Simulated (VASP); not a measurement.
# Sn2GeO2 (P4mm) in VASP: single point with PBE

Aim: the single point of Sn2GeO2 with PBE.

Everything below comes from runs of VASP 6.6.1. Logs are shortened: lines on timing, memory, paths and dates and some standing lists are left out, and cuts for length are marked.

## 1. The cell of the first run

Symmetry: P4mm, No. 99, tetragonal system. The conventional cell has a = 3.869 Å, b = 3.869 Å, c = 6.420 Å, α = 90.00°, β = 90.00°, γ = 90.00°. Sn (site symmetry 4mm) has 4 O at 2.15 Å and 1 Ge at 2.69 Å within 2.8 Å. Sn (site symmetry 4mm) has 4 O at 2.40 Å and 4 Ge at 3.06 Å within 3.2 Å. Ge (site symmetry 4mm) has 5 Sn at 2.69 to 3.06 Å and 4 O at 3.40 Å within 3.5 Å. Within 2.8 Å of O (site symmetry 2mm) lie 4 Sn at 2.15 to 2.40 Å and 4 O at 2.74 Å.

The cell was generated, and may not be a known phase.

## 2. Single point, PBE

File INCAR:

```
SYSTEM = Sn2GeO2
ALGO = Normal ; EDIFF = 1E-6
ENCUT = 600 ; GGA = PE
GGA_COMPAT = .False. ; ISIF = 2
ISMEAR = 0 ; LASPH = .True.
LCHARG = .True. ; LELF = .True.
LREAL = .False. ; LVHAR = .True.
LWAVE = .False. ; NBANDS = 35
NELM = 120 ; PREC = Accurate
SIGMA = 0.15
```

File KPOINTS:

```
k-points
0
Gamma
  3 3 2
  0 0 0
```

File POSCAR:

```
Sn2GeO2
1.0
    3.8694107822      0.0000000000      0.0000000000
    0.0000000000      3.8694107822      0.0000000000
    0.0000000000      0.0000000000      6.4199909475
Sn Ge O
2 1 2
Direct
    0.5000000000      0.5000000000      0.8003070150
    0.0000000000      0.0000000000      0.4328176563
    0.5000000000      0.5000000000      0.2195941091
    0.5000000000      0.0000000000      0.6552326597
    0.0000000000      0.5000000000      0.6552326597
```

Potentials or basis: VASP PAW PBE potentials, release 64 (Sn_d, Ge_d, O).

Launch:

```
> cat potpaw_PBE.64/Sn_d/POTCAR potpaw_PBE.64/Ge_d/POTCAR potpaw_PBE.64/O/POTCAR > POTCAR
> mpirun -np 1 vasp_std > vasp.out
```

OUTCAR:

```text
SYSTEM = Sn2GeO2
   EDIFF = 1E-6
   ENCUT = 600
   GGA = PE
   ISIF = 2
   ISMEAR = 0
   LASPH = .True.
   LREAL = .False.
   NELM = 120
   PREC = Accurate

 ion  position               nearest neighbor table
   1  0.500  0.500  0.800-   4 2.15   5 2.15   4 2.15   5 2.15   3 2.69   2 3.61   2 3.61   2 3.61
                             2 3.61
   2  0.000  0.000  0.433-   4 2.40   5 2.40   5 2.40   4 2.40   3 3.06   3 3.06   3 3.06   3 3.06
                             1 3.61   1 3.61   1 3.61   1 3.61
   3  0.500  0.500  0.220-   1 2.69   2 3.06   2 3.06   2 3.06   2 3.06
   4  0.500  0.000  0.655-   1 2.15   1 2.15   2 2.40   2 2.40
   5  0.000  0.500  0.655-   1 2.15   1 2.15   2 2.40   2 2.40

  LATTYP: Found a simple tetragonal cell.
 ALAT       =     3.8694107822
 C/A-ratio  =     1.6591650018

  Lattice vectors:

 A1 = (   3.8694107822,   0.0000000000,   0.0000000000)
 A2 = (   0.0000000000,   3.8694107822,   0.0000000000)
 A3 = (   0.0000000000,   0.0000000000,   6.4199909475)

Analysis of symmetry for initial positions (statically):
=====================================================================
 Subroutine PRICEL returns:
 Original cell was already a primitive cell.

 Routine SETGRP: Setting up the symmetry group for a
 simple tetragonal supercell.

 Subroutine GETGRP returns: Found  8 space group operations
 (whereof  8 operations were pure point group operations)
 out of a pool of 16 trial point group operations.

The static configuration has the point symmetry C_4v.

Analysis of symmetry for dynamics (positions and initial velocities):
=====================================================================
 Subroutine PRICEL returns:
 Original cell was already a primitive cell.

 Routine SETGRP: Setting up the symmetry group for a
 simple tetragonal supercell.

 Subroutine GETGRP returns: Found  8 space group operations
 (whereof  8 operations were pure point group operations)
 out of a pool of 16 trial point group operations.

The dynamic configuration has the point symmetry C_4v.

 Subroutine INISYM returns: Found  8 space group operations
 (whereof  8 operations are pure point group operations),
 and found     1 'primitive' translations

----------------------------------------------------------------------------------------

                                     Primitive cell

  volume of cell :      96.1223

  direct lattice vectors                    reciprocal lattice vectors
     3.869410782  0.000000000  0.000000000     0.258437281  0.000000000  0.000000000
     0.000000000  3.869410782  0.000000000     0.000000000  0.258437281  0.000000000
     0.000000000  0.000000000  6.419990947     0.000000000  0.000000000  0.155763460

  length of vectors
     3.869410782  3.869410782  6.419990947     0.258437281  0.258437281  0.155763460

  position of ions in fractional coordinates (direct lattice)
     0.500000000  0.500000000  0.800307015
     0.000000000  0.000000000  0.432817656
     0.500000000  0.500000000  0.219594109
     0.500000000  0.000000000  0.655232660
     0.000000000  0.500000000  0.655232660

  ion indices of the primitive-cell ions
   primitive index   ion index
                 1           1
                 2           2
                 3           3
                 4           4
                 5           5

----------------------------------------------------------------------------------------

 KPOINTS: k-points

Automatic generation of k-mesh.
 Grid dimensions read from file:
 generate k-points for:    3    3    2

 Generating k-lattice:

  Cartesian coordinates                     Fractional coordinates (reciprocal lattice)
     0.086145760  0.000000000  0.000000000     0.333333333  0.000000000  0.000000000
     0.000000000  0.086145760  0.000000000     0.000000000  0.333333333  0.000000000
     0.000000000  0.000000000  0.077881730     0.000000000  0.000000000  0.500000000

  Length of vectors
     0.086145760  0.086145760  0.077881730

  Shift w.r.t. Gamma in fractional coordinates (k-lattice)
     0.000000000  0.000000000  0.000000000

 Subroutine IBZKPT returns following result:
 ===========================================

 Found      6 irreducible k-points:

 Following reciprocal coordinates:
            Coordinates               Weight
  0.000000  0.000000  0.000000      1.000000
  0.333333  0.000000  0.000000      4.000000
  0.333333  0.333333  0.000000      4.000000
  0.000000  0.000000  0.500000      1.000000
  0.333333  0.000000  0.500000      4.000000
  0.333333  0.333333  0.500000      4.000000
   k-points           NKPTS =      6   k-points in BZ     NKDIM =      6   number of bands    NBANDS=     35
   number of dos      NEDOS =    301   number of ions     NIONS =      5
   total plane-waves  NPLWV =  55296
   dimension x,y,z NGX =    32 NGY =   32 NGZ =   54
   dimension x,y,z NGXF=    64 NGYF=   64 NGZF=  108
   ions per type =               2   1   2
   NGX,Y,Z   is equivalent  to a cutoff of  13.75, 13.75, 13.98 a.u.
   NGXF,Y,Z  is equivalent  to a cutoff of  27.50, 27.50, 27.97 a.u.
 SYSTEM =  Sn2GeO2
   PREC   = accura    normal or accurate (medium, high low for compatibility)
   ISTART =      0    job   : 0-new  1-cont  2-samecut
   ICHARG =      2    charge: 1-file 2-atom 10-const
   ISPIN  =      1    spin polarized calculation?
   LNONCOLLINEAR =      F non collinear calculations
   LSORBIT =      F    spin-orbit coupling
   LASPH  =      T    aspherical Exc in radial PAW
   ENCUT  =  600.0 eV  44.10 Ry    6.64 a.u.   7.73  7.73 12.82*2*pi/ulx,y,z
   NELM   =    120;   NELMIN=  2; NELMDL= -5     # of ELM steps
   EDIFF  = 0.1E-05   stopping-criterion for ELM
   LREAL  =      F    real-space projection
   EDIFFG = 0.1E-04   stopping-criterion for IOM
   NSW    =      0    number of steps for IOM
   IBRION =     -1    ionic relax: 0-MD 1-quasi-New 2-CG
   NFREE  =      0    steps in history (QN), initial steepest desc. (CG)
   ISIF   =      2    stress and relaxation
   ISYM   =      2    0-nonsym 1-usesym 2-fastsym
   POTIM  = 0.5000    time-step for ionic-motion
   TEBEG  =    0.0;   TEEND  =   0.0 temperature during run
   PSTRESS=    0.0 pullay stress
   NELECT =      54.0000    total number of electrons
   NUPDOWN=      -1.0000    fix difference up-down
   EMIN   =  10.00;   EMAX   =-10.00  energy-range for DOS
   EFERMI =   0.00;   METHOD = LEGACY
   ISMEAR =     0;   SIGMA  =   0.15  broadening in eV -4-tet -1-fermi 0-gaus
   EFERMI_NEDOS =   21; number of points for ismear=-14 and -15
   IALGO  =     38    algorithm
   IMIX   =      4    mixing-type and parameters
     AMIX     =   0.40;   BMIX     =  1.00
     AMIX_MAG =   1.60;   BMIX_MAG =  1.00
  volume/ion in A,a.u.               =      19.22       129.73
  Fermi-wavevector in a.u.,A,eV,Ry     =   1.350822  2.552683 24.826816  1.824719
  Thomas-Fermi vector in A             =   2.478295
   LORBIT       =      0    0 simple, 1 ext, 2 COOP (PROOUT), +10 PAW based schemes
   GGA     = PE    functional components
   LHFCALC =     F    Hartree Fock is set to
   AEXX    =    0.0000 exact exchange contribution
   IVDW    =     0    specifies the selected vdW correction
   LEPSILON=     F    determine dielectric tensor
   LRPA    =     F    only Hartree local field effects (RPA)
 non-spin polarized calculation
 Gauss-broadening in eV      SIGMA  =   0.15
  energy-cutoff  :      600.00
  volume of cell :       96.12
 maximum number of plane-waves:      3217
 NGX is ok and might be reduce to    32

 number of electron      54.0000006 magnetization

 Free energy of the ion-electron system (eV)
  ---------------------------------------------------
  ext. energy  EPLUGINS =         0.00000000
  ---------------------------------------------------
  free energy    TOTEN  =       -25.82489096 eV

  energy without entropy =      -25.80982607  energy(sigma->0) =      -25.81735851

 E-fermi :   6.4853     XC(G=0): -10.0165

 val. band max:        6.2657423589   @ k =   0.3333   0.3333   0.5000
 cond. band min:       6.4908462231   @ k =   0.0000   0.0000   0.5000
 fundamental gap:      0.2251038642
 Fermi energy:         6.4853474624

 k-point     1 :       0.0000    0.0000    0.0000
  band No.  band energies     occupation
      1     -18.4009      2.00000
      2     -18.3851      2.00000
      3     -18.3851      2.00000
      4     -18.3780      2.00000
      5     -18.3778      2.00000
      6     -16.1204      2.00000
[... 27 lines left out ...]
     34      12.0519      0.00000
     35      12.6337      0.00000

 k-point     2 :       0.3333    0.0000    0.0000
  band No.  band energies     occupation
      1     -18.3997      2.00000
      2     -18.3872      2.00000
      3     -18.3855      2.00000
      4     -18.3794      2.00000
      5     -18.3733      2.00000
      6     -16.0433      2.00000
[... 27 lines left out ...]
     34      12.6428      0.00000
     35      13.4842      0.00000

 k-point     3 :       0.3333    0.3333    0.0000
  band No.  band energies     occupation
      1     -18.3980      2.00000
      2     -18.3871      2.00000
      3     -18.3868      2.00000
      4     -18.3809      2.00000
      5     -18.3693      2.00000
      6     -15.9833      2.00000
[... 27 lines left out ...]
     34      12.1552      0.00000
     35      13.8403      0.00000

 k-point     4 :       0.0000    0.0000    0.5000
  band No.  band energies     occupation
      1     -18.4000      2.00000
      2     -18.3850      2.00000
      3     -18.3850      2.00000
      4     -18.3780      2.00000
      5     -18.3777      2.00000
      6     -16.1204      2.00000
[... 27 lines left out ...]
     34      12.0455      0.00000
     35      12.8949      0.00000

 k-point     5 :       0.3333    0.0000    0.5000
  band No.  band energies     occupation
      1     -18.3988      2.00000
      2     -18.3870      2.00000
      3     -18.3854      2.00000
      4     -18.3794      2.00000
      5     -18.3733      2.00000
      6     -16.0432      2.00000
[... 27 lines left out ...]
     34      11.8627      0.00000
     35      12.8067      0.00000

 k-point     6 :       0.3333    0.3333    0.5000
  band No.  band energies     occupation
      1     -18.3971      2.00000
      2     -18.3870      2.00000
      3     -18.3866      2.00000
      4     -18.3809      2.00000
      5     -18.3693      2.00000
      6     -15.9829      2.00000
[... 27 lines left out ...]
     34      13.1460      0.00000
     35      13.6241      0.00000

------------------------ aborting loop because EDIFF is reached ----------------------------------------

  FORCE on cell =-STRESS in cart. coord.  units (eV):
  Direction    XX          YY          ZZ          XY          YZ          ZX
  --------------------------------------------------------------------------------------
  -------------------------------------------------------------------------------------
  Total       -0.0836055     -0.0836055     -0.2158257      0.0000000     -0.0000000      0.0000000
  in kB       -1.3935467     -1.3935467     -3.5974078      0.0000000     -0.0000000      0.0000000
  external PRESSURE =      -2.1281671 kB  Pullay stress =       0.0000000 kB

 VOLUME and BASIS-vectors are now :
 -----------------------------------------------------------------------------
  energy-cutoff  :      600.00
  volume of cell :       96.12
      direct lattice vectors                 reciprocal lattice vectors
     3.869410782  0.000000000  0.000000000     0.258437281  0.000000000  0.000000000
     0.000000000  3.869410782  0.000000000     0.000000000  0.258437281  0.000000000
     0.000000000  0.000000000  6.419990947     0.000000000  0.000000000  0.155763460

 POSITION                                       TOTAL-FORCE (eV/Angst)
 -----------------------------------------------------------------------------------
      1.93471      1.93471      5.13796        -0.000000     -0.000000      0.036824
      0.00000      0.00000      2.77869        -0.000000      0.000000     -0.054348
      1.93471      1.93471      1.40979        -0.000000      0.000000      0.041711
      1.93471      0.00000      4.20659         0.000000      0.000000     -0.012093
      0.00000      1.93471      4.20659        -0.000000      0.000000     -0.012093
 -----------------------------------------------------------------------------------
    total drift:                                0.000000     -0.000000     -0.000894

  FREE ENERGIE OF THE ION-ELECTRON SYSTEM (eV)
  ---------------------------------------------------
  free  energy   TOTEN  =       -25.8248909570 eV

  energy  without entropy=      -25.8098260657  energy(sigma->0) =      -25.81735851
```

Run time: 24 s. Hardware: 1 thread of Intel Xeon 8481C, shared host; peak memory 0.23 GiB.

What came out:

```yaml
Free_energy: -25.8249 eV
Pressure: -0.2 GPa
Largest_force: 0.054 eV/Å
Band_gap_on_the_k_mesh: zero (bands 27 and 28 overlap by 1.03 eV)
```

Forces on the atoms (eV/Å):
```
Sn   0.000  0.000  0.037
Sn   0.000  0.000 -0.054
Ge   0.000  0.000  0.042
O    0.000  0.000 -0.012
O    0.000  0.000 -0.012
```

Levels at points of the mesh, in eV from the Fermi level:
```
           k point  band 22  band 23  band 24  band 25  band 26  band 27  band 28  band 29  band 30  band 31
(0.00, 0.00, 0.00)    -3.70    -3.38    -3.38    -2.88    -2.21    -0.28     0.29     0.29     2.84     4.07
(0.00, 0.00, 0.50)    -5.99    -3.71    -3.39    -3.39    -0.91     0.01     0.01     1.28     2.26     3.41
```

Caveat: the k points lie up to 0.54 Å⁻¹ apart, too coarse for converged energies and pressures of a metal; spin-orbit coupling is left out, which moves the levels of the heavy elements.

The gap in the log of VASP goes by the Fermi energy; the results here count the filled bands.